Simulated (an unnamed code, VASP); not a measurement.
**Two plane-wave programs on BAs**

```xyz
2
Lattice="3.2603 0.0000 0.0000 -1.6302 2.8235 0.0000 0.0000 0.0000 22.7800" Properties=species:S:1:pos:R:3 pbc="T T T"
B     0.0000    1.8823    7.5338
As    1.6302    0.9412    7.5589
```

Alike in both runs: task single point; functional PBE; dispersion D3(BJ); k mesh 12 × 12 × 1; occupations gaussian, width 0.04 eV; no spin polarisation.

|  | VASP | unnamed code |
| --- | --- | --- |
| version | VASP 6.6.1 | unnamed code |
| potentials or method | VASP PAW PBE potentials, release 64 (B, As) | scalar-relativistic, plane waves, PAW |
| plane-wave cutoff (eV) | 420 | 420 |
| valence electrons in the cell | 8 | 18 |

The unnamed code gave:

| Property | Result |
| --- | --- |
| gap on the k mesh at the Fermi level (eV) | 0.67 |
| least direct gap on the mesh (eV) | 0.67 |
| rms of the force components (eV/Å) | 0.009 |

Question: What did VASP give for the same quantities?

Answer: gap on the k mesh at the Fermi level (eV): 0.66; least direct gap on the mesh (eV): 0.66; rms of the force components (eV/Å): 0.008.

Atom by atom the forces differ by 0.002 eV/Å (rms over components). VASP's potentials hold 8 valence electrons a cell and the unnamed code's 18, so a difference there can come from the potentials and not from the codes. The unnamed code's warnings: xc potential rough in thin density.

How long it took:

- unnamed code: 4.5 s of wall time on 2 threads of an Arm Neoverse V1, started by `dft run input.yaml --threads 2 --pin off --max-ram 5120MiB --backend cpu --events-out ev --progress --plain --runs-dir out`.

Each time is that of a single run on a shared host, so it is rough. A time includes anything else that the run computed. The unnamed code was a development build.
